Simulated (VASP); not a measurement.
Input of a VASP 6.6.1 run:

File INCAR:

```
PREC = Accurate ; ENCUT = 500
EDIFF = 1E-7 ; ISMEAR = 0
SIGMA = 0.1 ; LREAL = F
LASPH = T ; NELM = 200
ALGO = Normal ; ISIF = 3
LWAVE = F ; LCHARG = F
GGA = PE ; IBRION = 2
NSW = 100 ; EDIFFG = -0.01
GGA_COMPAT = F ; NELMIN = 4
LMAXMIX = 6
```

File KPOINTS:

```
Automatic mesh
0
Gamma
  8 8 8
```

The input POSCAR:

```
TmSb2Cl2
1.0
    4.9828054260      0.0000000000      0.0000000000
    0.0000000000      4.9828054260      0.0000000000
    0.0000000000      0.0000000000      5.7698296070
Tm Sb Cl
1 2 2
Direct
    0.0000000000      0.0000000000      0.0000000000
    0.0000000000      0.5000000000      0.5000000000
    0.5000000000      0.0000000000      0.5000000000
    0.5000000000      0.5000000000      0.2388501856
    0.5000000000      0.5000000000      0.7611498144
```

Potentials or basis: VASP PAW PBE potentials, release 64 (Tm_3, Sb, Cl), 4f in core.

Command:

```bash
$ cat potpaw_PBE.64/Tm_3/POTCAR potpaw_PBE.64/Sb/POTCAR potpaw_PBE.64/Cl/POTCAR > POTCAR
$ mpirun -np 1 vasp_std > vasp.out
```

Task: Predict the relaxed cell.

Result: a = 4.977 Å, b = 4.977 Å, c = 5.766 Å, α = 90.00°, β = 90.00°, γ = 90.00°.

Task: What does it give for the band gap on the k mesh?

Result: Zero (an odd number of electrons rules out a gap without spin polarisation).

Task: What does it give for the space group after relaxing (to 0.1 Å)?

Result: P4/mmm (No. 123).

Task: Estimate the relaxed volume.

Result: 28.57 Å³/atom.

Final structure:
```
CELL_PARAMETERS angstrom
4.97726 0.00000 0.00000
0.00000 4.97726 0.00000
0.00000 0.00000 5.76640
ATOMIC_POSITIONS crystal
Tm 0.00000 0.00000 0.00000
Sb 0.00000 0.50000 0.50000
Sb 0.50000 0.00000 0.50000
Cl 0.50000 0.50000 0.23904
Cl 0.50000 0.50000 0.76096
```

Caveat: spin-orbit coupling is left out, which moves the levels of the heavy elements; the 4f electrons are frozen in the core, so they carry no moment and show no levels; an odd number of electrons without spin polarisation forces a metal; a magnetic or distorted state may lie lower; the run has no spin polarisation. Spin polarisation is off, so any magnetic state and its effect on volume and gap are missing.

Time and hardware: the PBE cell relaxation behind this (5 atoms in its input) took 2.2 min of wall time on one MPI rank of Intel Xeon 6975P-C (Granite Rapids). The host was shared with other jobs.
